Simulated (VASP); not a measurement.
Here is a VASP 6.6.1 calculation.

File POSCAR:

```
LiMgBN2
1.0
   -1.9220753165      1.9220753165      4.5153765871
    1.9220753165     -1.9220753165      4.5153765871
    1.9220753165      1.9220753165     -4.5153765871
Li Mg B N
1 1 1 2
Direct
    0.2500000000      0.7500000000      0.5000000000
    0.7500000000      0.2500000000      0.5000000000
    0.5000000000      0.5000000000      0.0000000000
    0.6508939408      0.6508939408      0.0000000000
    0.3491060592      0.3491060592      0.0000000000
```

INCAR.step1

```
SYSTEM = LiMgBN2
PREC = Accurate
ENCUT = 520
ISMEAR = 0
SIGMA = 0.01
LREAL = .False.
LASPH = .True.
NELM = 100
NBANDS = 17
GGA = PE
ALGO = Normal
EDIFF = 1E-4
LWAVE = .True.
LCHARG = .False.
```

INCAR.step2

```
SYSTEM = LiMgBN2
PREC = Accurate
ENCUT = 520
EDIFF = 1E-7
ISMEAR = 0
SIGMA = 0.01
LREAL = .False.
LASPH = .True.
NELM = 100
ALGO = Normal
ISIF = 2
LWAVE = .False.
LCHARG = .False.
METAGGA = R2SCAN
LMIXTAU = .True.
NBANDS = 17
ISTART = 1
```

Contents of KPOINTS:

```
regular mesh
0
Gamma
  8 8 8
  0 0 0
```

Potentials or basis: VASP PAW PBE potentials, release 64 (Li_sv, Mg, B, N).

The run is started by

```sh
$ cat potpaw_PBE.64/Li_sv/POTCAR potpaw_PBE.64/Mg/POTCAR potpaw_PBE.64/B/POTCAR potpaw_PBE.64/N/POTCAR > POTCAR
$ cp INCAR.step1 INCAR
$ mpirun -np 1 vasp_std > vasp.out
$ cp INCAR.step2 INCAR
$ mpirun -np 1 vasp_std > vasp.out
```

Estimate the band gap on the k mesh.

2.82 eV (least direct gap 3.80 eV).

What does it give for the largest force?

0.929 eV/Å.

Forces in eV/Å, atoms in the order of the input:
```
Li   0.000  0.000  0.000
Mg   0.000  0.000  0.000
B    0.000  0.000  0.000
N    0.000  0.000 -0.929
N    0.000  0.000  0.929
```

Caveat: the PAW data sets were made with another functional, which shifts forces and pressure a little. A k mesh can miss the band edges.

Time and hardware: the r2SCAN single point behind this (5 atoms in its input) took 3.6 min on one MPI rank of Intel Xeon 6975P-C (Granite Rapids). The host was shared with other jobs, which can slow a run.
